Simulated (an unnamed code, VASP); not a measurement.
# Two plane-wave programs on NaBe2

Contents of INCAR:

```
ALGO     = Normal         # electronic algorithm
EDIFF    = 1E-6           # SCF threshold, eV
EDIFFG   = -0.04          # ionic threshold
ENCUT    = 600            # plane-wave cutoff, eV
GGA      = PE             # functional
IBRION   = 2              # ionic algorithm
ISIF     = 3              # what is computed and relaxed
ISMEAR   = 0              # smearing method
LASPH    = True           # aspherical terms in the spheres
LCHARG   = False          # write CHGCAR
LREAL    = False          # projectors in reciprocal space
LWAVE    = False          # write WAVECAR
NELM     = 80             # most SCF steps
NSW      = 90             # ionic steps
PREC     = Accurate       # precision mode
SIGMA    = 0.1            # smearing width, eV
```

KPOINTS

```
k-points
0
Gamma
  6 6 6
```

File POSCAR:

```
NaBe2
1.0
    3.1292961000      0.0000000000      0.0000000000
   -1.5646480500      2.7100499200      0.0000000000
    0.0000000000      0.0000000000      3.4754568700
Na Be
1 2
Direct
    0.0000000000      0.0000000000      0.0000000000
    0.3333333300      0.6666666700      0.5000000000
    0.6666666700      0.3333333300      0.5000000000
```

Input for the unnamed code:

```yaml
crystal:
  lattice:
    - [3.1292961, 0.0, 0.0]
    - [-1.56464805, 2.71004992, 0.0]
    - [0.0, 0.0, 3.47545687]
  atoms:
    - { symbol: Na, position: [0.0, 0.0, 0.0] }
    - { symbol: Be, position: [0.33333333, 0.66666667, 0.5] }
    - { symbol: Be, position: [0.66666667, 0.33333333, 0.5] }
basis:
  ecutwfc: 420
kpoints:
  mp_grid: { grid: [6, 6, 6] }
hamiltonian:
  xc: pbe
scf:
  occupations: { method: gaussian, width: 0.1 }
  lower_state_search: "off"
output:
  forces: true
  stress: true
  eigenvalues: true
relax:
  adjacent_minimum: "off"
  f_tol: 0.04
  max_steps: 70
  cell: { stress_tol: 0.4 }
```

Change from the starting cell: species swapped into the HfB2 type (P6/mmm, No. 191).

Alike in both runs: task relaxation of cell and atoms; functional PBE; k mesh 6 × 6 × 6; occupations gaussian, width 0.1 eV; no spin polarisation.

|  | VASP | unnamed code |
| --- | --- | --- |
| version | VASP 6.6.1 | unnamed code |
| potentials or method | VASP PAW PBE potentials, release 64 (Na_pv, Be), cutoff 600 eV | scalar-relativistic, plane waves, PAW |
| valence electrons in the cell | 11 | 13 |

The unnamed code gave:

| Quantity | Value |
| --- | --- |
| gap on the k mesh at the Fermi level, each at its own relaxed structure (eV) | none |
| relaxed volume (Å³/atom) | 16.68 |
| relaxed cell length with the largest relative difference (Å) | 3.729 |

What did VASP give for the same quantities?

gap on the k mesh at the Fermi level, each at its own relaxed structure (eV): none; relaxed volume (Å³/atom): 16.65; relaxed cell length with the largest relative difference (Å): 3.721.

A gap of «none» marks a metal or a gap that the smearing closes. VASP's potentials hold 11 valence electrons a cell and the unnamed code's 13, so a difference there can come from the potentials and not from the codes.

The k mesh is coarse, so the values compare programs but aren't converged. Noted on VASP's run: the volume moved by over 15 %.

Run times:

|  | unnamed code | VASP |
| --- | --- | --- |
| wall time | 21 s | not given |
| run on | 1 thread | 1 core |
| processor | Arm Neoverse N1 | AMD EPYC 9R45 (Zen 5) |
| launch command | `dft run input.yaml --threads 1 --pin off --max-ram 2560MiB --backend cpu --events-out ev --progress --plain --runs-dir out` | `mpirun -np 1 vasp_std > vasp.out` |

Each run was timed once on a shared host, so it is rough. The unnamed code's time covers its whole relaxation, of 13 steps. The unnamed code was a development build. These times show the scale of the cost.
